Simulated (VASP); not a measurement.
# AlIn3As4 (Amm2) in VASP: notebook

AlIn3As4 is run at these levels: PBE, r2SCAN; tasks: single point.

Program: VASP 6.6.1. These are calculated values, not measurements. Logs are shortened: lines on timing, memory, paths and dates and some standing lists are left out, and cuts for length are marked.

## 1. The cell of the first run

Symmetry: Amm2, No. 38, orthorhombic system. The conventional cell has a = 4.241 Å, b = 8.484 Å, c = 11.993 Å, α = 90.00°, β = 90.00°, γ = 90.00°. Within 3.3 Å of Al (site symmetry mm2) lie 4 As at 2.49 to 2.53 Å. Within 3.4 Å of In (site symmetry m) lie 4 As at 2.61 to 2.66 Å. Within 3.4 Å of In (site symmetry mm2) lie 4 As at 2.60 to 2.63 Å. As (site symmetry mm2) has 2 Al at 2.53 Å and 2 In at 2.66 Å within 3.3 Å. Within 3.3 Å of As (site symmetry m) lie 1 Al at 2.49 Å and 3 In at 2.63 to 2.64 Å. Within 3.4 Å of As (site symmetry mm2) lie 4 In at 2.60 to 2.61 Å.

## 2. Single point, PBE

The input, INCAR:

```
SYSTEM = AlIn3As4
PREC = Accurate
ENCUT = 500
EDIFF = 1E-6
ISMEAR = -1
SIGMA = 0.02
LREAL = .False.
LASPH = .True.
NELM = 120
ALGO = Normal
ISIF = 2
LWAVE = .False.
LCHARG = .False.
GGA = PE
NBANDS = 41
GGA_COMPAT = .False.
```

The input, KPOINTS:

```
Automatic mesh
0
Gamma
  6 4 4
  0 0 0
```

The input, POSCAR:

```
AlIn3As4
1.0
    4.2413568333      0.0000000000      0.0000000000
    0.0000000000      4.2417924483      5.9964621524
    0.0000000000     -4.2417924483      5.9964621524
Al In As
1 3 4
Direct
    0.0000000000      0.0001324616      0.0001324616
    0.5000000000      0.0013647871      0.4988904923
    0.5000000000      0.4988904923      0.0013647871
    0.0000000000      0.4991827802      0.4991827802
    0.5000000000      0.1146539972      0.1146539972
    0.0000000000      0.1195718004      0.6412019023
    0.0000000000      0.6412019023      0.1195718004
    0.5000000000      0.6250017790      0.6250017790
```

Potentials or basis: VASP PAW PBE potentials, release 64 (Al, In_d, As).

Run with:

```bash
$ cat potpaw_PBE.64/Al/POTCAR potpaw_PBE.64/In_d/POTCAR potpaw_PBE.64/As/POTCAR > POTCAR
$ mpirun -np 1 vasp_std > vasp.out
```

OUTCAR:

```text
SYSTEM = AlIn3As4
   PREC = Accurate
   ENCUT = 500
   EDIFF = 1E-6
   ISMEAR = -1
   LREAL = .False.
   LASPH = .True.
   NELM = 120
   ISIF = 2
   GGA = PE

 ion  position               nearest neighbor table
   1  0.000  0.000  0.000-   6 2.49   7 2.49   5 2.53   5 2.53
   2  0.500  0.001  0.499-   8 2.61   6 2.64   6 2.64   5 2.66
   3  0.500  0.499  0.001-   8 2.61   7 2.64   7 2.64   5 2.66
   4  0.000  0.499  0.499-   8 2.60   8 2.60   6 2.63   7 2.63
   5  0.500  0.115  0.115-   1 2.53   1 2.53   3 2.66   2 2.66
   6  0.000  0.120  0.641-   1 2.49   4 2.63   2 2.64   2 2.64
   7  0.000  0.641  0.120-   1 2.49   4 2.63   3 2.64   3 2.64
   8  0.500  0.625  0.625-   4 2.60   4 2.60   2 2.61   3 2.61

  LATTYP: Found a base centered orthorhombic cell.
 ALAT       =     8.4835848966
 B/A-ratio  =     1.4136623198
 C/A-ratio  =     0.4999486520

  Lattice vectors:

 A1 = (   0.0000000000,   4.2417924483,  -5.9964621524)
 A2 = (   0.0000000000,   4.2417924483,   5.9964621524)
 A3 = (   4.2413568333,   0.0000000000,   0.0000000000)

Analysis of symmetry for initial positions (statically):
=====================================================================
 Subroutine PRICEL returns:
 Original cell was already a primitive cell.

 Routine SETGRP: Setting up the symmetry group for a
 base centered orthorhombic supercell.

 Subroutine GETGRP returns: Found  4 space group operations
 (whereof  4 operations were pure point group operations)
 out of a pool of  8 trial point group operations.

The static configuration has the point symmetry C_2v.

Analysis of symmetry for dynamics (positions and initial velocities):
=====================================================================
 Subroutine PRICEL returns:
 Original cell was already a primitive cell.

 Routine SETGRP: Setting up the symmetry group for a
 base centered orthorhombic supercell.

 Subroutine GETGRP returns: Found  4 space group operations
 (whereof  4 operations were pure point group operations)
 out of a pool of  8 trial point group operations.

The dynamic configuration has the point symmetry C_2v.

 Subroutine INISYM returns: Found  4 space group operations
 (whereof  4 operations are pure point group operations),
 and found     1 'primitive' translations

----------------------------------------------------------------------------------------

                                     Primitive cell

  volume of cell :     215.7642

  direct lattice vectors                    reciprocal lattice vectors
     4.241356833  0.000000000  0.000000000     0.235773607  0.000000000  0.000000000
     0.000000000  4.241792448  5.996462152     0.000000000  0.117874697  0.083382499
     0.000000000 -4.241792448  5.996462152     0.000000000 -0.117874697  0.083382499

  length of vectors
     4.241356833  7.345090981  7.345090981     0.235773607  0.144385198  0.144385198

  position of ions in fractional coordinates (direct lattice)
     0.000000000  0.000132462  0.000132462
     0.500000000  0.001364787  0.498890492
     0.500000000  0.498890492  0.001364787
     0.000000000  0.499182780  0.499182780
     0.500000000  0.114653997  0.114653997
     0.000000000  0.119571800  0.641201902
     0.000000000  0.641201902  0.119571800
     0.500000000  0.625001779  0.625001779

  ion indices of the primitive-cell ions
   primitive index   ion index
                 1           1
                 2           2
                 3           3
                 4           4
                 5           5
                 6           6
                 7           7
                 8           8

----------------------------------------------------------------------------------------

 KPOINTS: Automatic mesh

Automatic generation of k-mesh.
 Grid dimensions read from file:
 generate k-points for:    6    4    4

 Generating k-lattice:

  Cartesian coordinates                     Fractional coordinates (reciprocal lattice)
     0.039295601  0.000000000  0.000000000     0.166666667  0.000000000  0.000000000
     0.000000000  0.029468674  0.020845625     0.000000000  0.250000000  0.000000000
     0.000000000 -0.029468674  0.020845625     0.000000000  0.000000000  0.250000000

  Length of vectors
     0.039295601  0.036096299  0.036096299

  Shift w.r.t. Gamma in fractional coordinates (k-lattice)
     0.000000000  0.000000000  0.000000000

 Subroutine IBZKPT returns following result:
 ===========================================

 Found     28 irreducible k-points:

 Following reciprocal coordinates:
            Coordinates               Weight
  0.000000  0.000000  0.000000      1.000000
  0.166667  0.000000  0.000000      2.000000
  0.333333  0.000000  0.000000      2.000000
  0.500000  0.000000  0.000000      1.000000
  0.000000  0.250000  0.000000      4.000000
  0.166667  0.250000  0.000000      8.000000
[... 16 lines left out ...]
  0.333333 -0.250000  0.250000      4.000000
  0.500000 -0.250000  0.250000      2.000000
 [... further k-points ...]
   k-points           NKPTS =     28   k-points in BZ     NKDIM =     28   number of bands    NBANDS=     41
   number of dos      NEDOS =    301   number of ions     NIONS =      8
   total plane-waves  NPLWV =  93312
   dimension x,y,z NGX =    32 NGY =   54 NGZ =   54
   dimension x,y,z NGXF=    64 NGYF=  108 NGZF=  108
   ions per type =               1   3   4
   NGX,Y,Z   is equivalent  to a cutoff of  12.54, 12.22, 12.22 a.u.
   NGXF,Y,Z  is equivalent  to a cutoff of  25.09, 24.44, 24.44 a.u.
 SYSTEM =  AlIn3As4
   PREC   = accura    normal or accurate (medium, high low for compatibility)
   ISTART =      0    job   : 0-new  1-cont  2-samecut
   ICHARG =      2    charge: 1-file 2-atom 10-const
   ISPIN  =      1    spin polarized calculation?
   LNONCOLLINEAR =      F non collinear calculations
   LSORBIT =      F    spin-orbit coupling
   LASPH  =      T    aspherical Exc in radial PAW
   ENCUT  =  500.0 eV  36.75 Ry    6.06 a.u.   7.73 13.39 13.39*2*pi/ulx,y,z
   NELM   =    120;   NELMIN=  2; NELMDL= -5     # of ELM steps
   EDIFF  = 0.1E-05   stopping-criterion for ELM
   LREAL  =      F    real-space projection
   EDIFFG = 0.1E-04   stopping-criterion for IOM
   NSW    =      0    number of steps for IOM
   IBRION =     -1    ionic relax: 0-MD 1-quasi-New 2-CG
   NFREE  =      0    steps in history (QN), initial steepest desc. (CG)
   ISIF   =      2    stress and relaxation
   ISYM   =      2    0-nonsym 1-usesym 2-fastsym
   POTIM  = 0.5000    time-step for ionic-motion
   TEBEG  =    0.0;   TEEND  =   0.0 temperature during run
   PSTRESS=    0.0 pullay stress
   NELECT =      62.0000    total number of electrons
   NUPDOWN=      -1.0000    fix difference up-down
   EMIN   =  10.00;   EMAX   =-10.00  energy-range for DOS
   EFERMI =   0.00;   METHOD = LEGACY
   ISMEAR =    -1;   SIGMA  =   0.02  broadening in eV -4-tet -1-fermi 0-gaus
   EFERMI_NEDOS =   21; number of points for ismear=-14 and -15
   IALGO  =     38    algorithm
   IMIX   =      4    mixing-type and parameters
     AMIX     =   0.40;   BMIX     =  1.00
     AMIX_MAG =   1.60;   BMIX_MAG =  1.00
  volume/ion in A,a.u.               =      26.97       182.01
  Fermi-wavevector in a.u.,A,eV,Ry     =   1.080303  2.041477 15.878744  1.167055
  Thomas-Fermi vector in A             =   2.216291
   LORBIT       =      0    0 simple, 1 ext, 2 COOP (PROOUT), +10 PAW based schemes
   GGA     = PE    functional components
   LHFCALC =     F    Hartree Fock is set to
   AEXX    =    0.0000 exact exchange contribution
   IVDW    =     0    specifies the selected vdW correction
   LEPSILON=     F    determine dielectric tensor
   LRPA    =     F    only Hartree local field effects (RPA)
 non-spin polarized calculation
  energy-cutoff  :      500.00
  volume of cell :      215.76
 maximum number of plane-waves:      5505
 NGX is ok and might be reduce to    32
   NGX = 15   NGY = 27   NGZ = 27

 number of electron      62.0000007 magnetization

 Free energy of the ion-electron system (eV)
  ---------------------------------------------------
  ext. energy  EPLUGINS =         0.00000000
  ---------------------------------------------------
  free energy    TOTEN  =       -32.33721010 eV

  energy without entropy =      -32.33697504  energy(sigma->0) =      -32.33709257

 E-fermi :   4.2859     XC(G=0):  -8.9982

 val. band max:        4.2360409687   @ k =   0.0000   0.0000   0.0000
 cond. band min:       4.3350988664   @ k =   0.0000   0.0000   0.0000
 fundamental gap:      0.0990578976
 Fermi energy:         4.2858940351

 k-point     1 :       0.0000    0.0000    0.0000
  band No.  band energies     occupation
      1     -10.2488      2.00000
      2     -10.1532      2.00000
      3     -10.1415      2.00000
      4     -10.0747      2.00000
      5     -10.0721      2.00000
      6     -10.0561      2.00000
[... 33 lines left out ...]
     40       8.7143      0.00000
     41       8.7546      0.00000

 k-point     2 :       0.1667    0.0000    0.0000
  band No.  band energies     occupation
      1     -10.2435      2.00000
      2     -10.1525      2.00000
      3     -10.1501      2.00000
      4     -10.0884      2.00000
      5     -10.0702      2.00000
      6     -10.0487      2.00000
[... 33 lines left out ...]
     40       8.4575      0.00000
     41       8.8314      0.00000

 k-point     3 :       0.3333    0.0000    0.0000
  band No.  band energies     occupation
      1     -10.2372      2.00000
      2     -10.1741      2.00000
      3     -10.1636      2.00000
      4     -10.1076      2.00000
      5     -10.0602      2.00000
      6     -10.0452      2.00000
[... 875 lines left out ...]
      2     -10.1829      2.00000
      3     -10.1637      2.00000
      4     -10.1119      2.00000
      5     -10.0553      2.00000
      6     -10.0393      2.00000
[... 33 lines left out ...]
     40       9.4746      0.00000
     41       9.7392      0.00000

 k-point    24 :       0.5000   -0.2500    0.2500
  band No.  band energies     occupation
      1     -10.2374      2.00000
      2     -10.2003      2.00000
      3     -10.1735      2.00000
      4     -10.1118      2.00000
      5     -10.0497      2.00000
      6     -10.0348      2.00000
[... 33 lines left out ...]
     40       9.8373      0.00000
     41       9.9987      0.00000

 [... further k-points ...]

------------------------ aborting loop because EDIFF is reached ----------------------------------------

  FORCE on cell =-STRESS in cart. coord.  units (eV):
  Direction    XX          YY          ZZ          XY          YZ          ZX
  --------------------------------------------------------------------------------------
  -------------------------------------------------------------------------------------
  Total        2.7876335      2.7752335      2.7611431      0.0000000      0.0000000      0.0000000
  in kB       20.6998372     20.6077601     20.5031309      0.0000000      0.0000000      0.0000000
  external PRESSURE =      20.6035761 kB  Pullay stress =       0.0000000 kB

 VOLUME and BASIS-vectors are now :
 -----------------------------------------------------------------------------
  energy-cutoff  :      500.00
  volume of cell :      215.76
      direct lattice vectors                 reciprocal lattice vectors
     4.241356833  0.000000000  0.000000000     0.235773607  0.000000000  0.000000000
     0.000000000  4.241792448  5.996462152     0.000000000  0.117874697  0.083382499
     0.000000000 -4.241792448  5.996462152     0.000000000 -0.117874697  0.083382499

 POSITION                                       TOTAL-FORCE (eV/Angst)
 -----------------------------------------------------------------------------------
      0.00000      0.00000      0.00159         0.000000     -0.000000      0.022550
      2.12068     -2.11040      2.99976         0.000000      0.024232     -0.001279
      2.12068      2.11040      2.99976         0.000000     -0.024232     -0.001279
      0.00000      0.00000      5.98666         0.000000     -0.000000     -0.018674
      2.12068      0.00000      1.37504         0.000000     -0.000000     -0.049533
      0.00000     -2.21265      4.56195         0.000000     -0.033708      0.022510
      0.00000      2.21265      4.56195         0.000000      0.033708      0.022510
      2.12068      0.00000      7.49560         0.000000     -0.000000      0.003195
 -----------------------------------------------------------------------------------
    total drift:                                0.000000      0.000000      0.000029

  FREE ENERGIE OF THE ION-ELECTRON SYSTEM (eV)
  ---------------------------------------------------
  free  energy   TOTEN  =       -32.3372101020 eV

  energy  without entropy=      -32.3369750398  energy(sigma->0) =      -32.33709257
```

Wall time 6.3 min (1 thread of Oxide Virtual Turin-like, shared host); peak memory 0.36 GiB.

Results:

| Item | Value |
| --- | --- |
| Free energy | -32.3372 eV |
| Pressure | 2.1 GPa |
| Largest force | 0.050 eV/Å |
| Band gap on the k mesh | 0.10 eV |

Forces in eV/Å, atoms in the order of the input:
```
Al   0.000  0.000  0.023
In   0.000  0.024 -0.001
In   0.000 -0.024 -0.001
In   0.000  0.000 -0.019
As   0.000  0.000 -0.050
As   0.000 -0.034  0.023
As   0.000  0.034  0.023
As   0.000  0.000  0.003
```

Levels at points of the mesh, in eV from the valence-band top:
```csv
k point,band 27,band 28,band 29,band 30,band 31,band 32,band 33,band 34,band 35,band 36
"(0.00, 0.00, 0.00)",-0.98,-0.81,-0.10,-0.08,0.00,0.10,1.04,1.16,1.57,2.01
"(0.50, 0.00, 0.00)",-2.85,-2.74,-2.72,-1.21,-0.89,2.46,2.84,4.17,4.20,4.22
"(0.00, 0.50, 0.00)",-1.61,-0.81,-0.69,-0.42,-0.41,1.25,1.57,2.08,2.48,4.16
"(0.50, 0.50, 0.00)",-2.62,-1.96,-1.72,-1.60,-1.59,1.84,2.27,2.48,2.49,4.07
"(0.00, 0.50, 0.50)",-1.58,-1.28,-1.26,-1.02,-0.90,1.96,2.34,2.66,2.84,2.84
"(0.50, 0.50, 0.50)",-2.19,-1.15,-0.98,-0.94,-0.83,0.91,1.15,1.50,1.56,1.71
```

Caveat: semilocal functionals underestimate gaps, and a narrow one can read as zero; spin-orbit coupling is left out, which moves the levels of the heavy elements.

## 3. Single point, PBE

This run uses another cell than the first one, of 27.95 Å³/atom.

INCAR: that of step 2 with these lines changed.

```diff
@@ -12,4 +12,6 @@
 LWAVE = .False.
-LCHARG = .False.
+LCHARG = .True.
 GGA = PE
+LELF = .True.
+LVHAR = .True.
 NBANDS = 41
```

The input, KPOINTS:

```
regular mesh
0
Gamma
  6 4 4
  0 0 0
```

The input, POSCAR:

```
AlIn3As4
1.0
    4.2898569396      0.0000000000      0.0000000000
    0.0000000000      4.2933914843      6.0701749650
    0.0000000000     -4.2933914843      6.0701749650
Al In As
1 3 4
Direct
    0.0000000000      0.0001340164      0.0001340164
    0.5000000000      0.0012185181      0.4989000224
    0.5000000000      0.4989000224      0.0012185181
    0.0000000000      0.4990595405      0.4990595405
    0.5000000000      0.1145049294      0.1145049294
    0.0000000000      0.1195287991      0.6416012898
    0.0000000000      0.6416012898      0.1195287991
    0.5000000000      0.6250528844      0.6250528844
```

Potentials or basis: VASP PAW PBE potentials, release 64 (Al, In_d, As).

Run with:

```bash
$ cat potpaw_PBE.64/Al/POTCAR potpaw_PBE.64/In_d/POTCAR potpaw_PBE.64/As/POTCAR > POTCAR
$ mpirun -np 1 vasp_std > vasp.out
```

Wall time 6.2 min (1 thread of Oxide Virtual Turin-like, shared host); peak memory 0.37 GiB.

It converged, with:

* Free energy: -32.3889 eV
* Pressure: 0.1 GPa
* Largest force: 0.003 eV/Å
* Band gap on the k mesh: 0.09 eV

Forces in eV/Å, atoms in the order of the input:
```
Al   0.000  0.000 -0.002
In   0.000 -0.001 -0.001
In   0.000  0.001 -0.001
In   0.000  0.000  0.003
As   0.000  0.000  0.003
As   0.000  0.003 -0.001
As   0.000 -0.003 -0.001
As   0.000  0.000 -0.001
```

Levels at points of the mesh, in eV from the valence-band top:
```
           k point  band 28  band 29  band 30  band 31  band 32  band 33  band 34  band 35
(0.00, 0.00, 0.00)    -0.68    -0.02    -0.01     0.00     0.09     1.04     1.17     1.70
(0.50, 0.00, 0.00)    -2.52    -2.50    -1.08    -0.76     2.46     2.81     4.10     4.23
(0.00, 0.50, 0.00)    -0.69    -0.57    -0.31    -0.31     1.23     1.55     2.16     2.54
(0.50, 0.50, 0.00)    -1.79    -1.55    -1.44    -1.42     1.90     2.36     2.53     2.53
(0.00, 0.50, 0.50)    -1.12    -1.11    -0.89    -0.76     2.04     2.41     2.70     2.82
(0.50, 0.50, 0.50)    -1.02    -0.85    -0.81    -0.71     0.92     1.14     1.64     1.68
```

Caveat: semilocal functionals underestimate gaps, and a narrow one can read as zero; spin-orbit coupling is left out, which moves the levels of the heavy elements.

(Continued in part 2 of 2.)
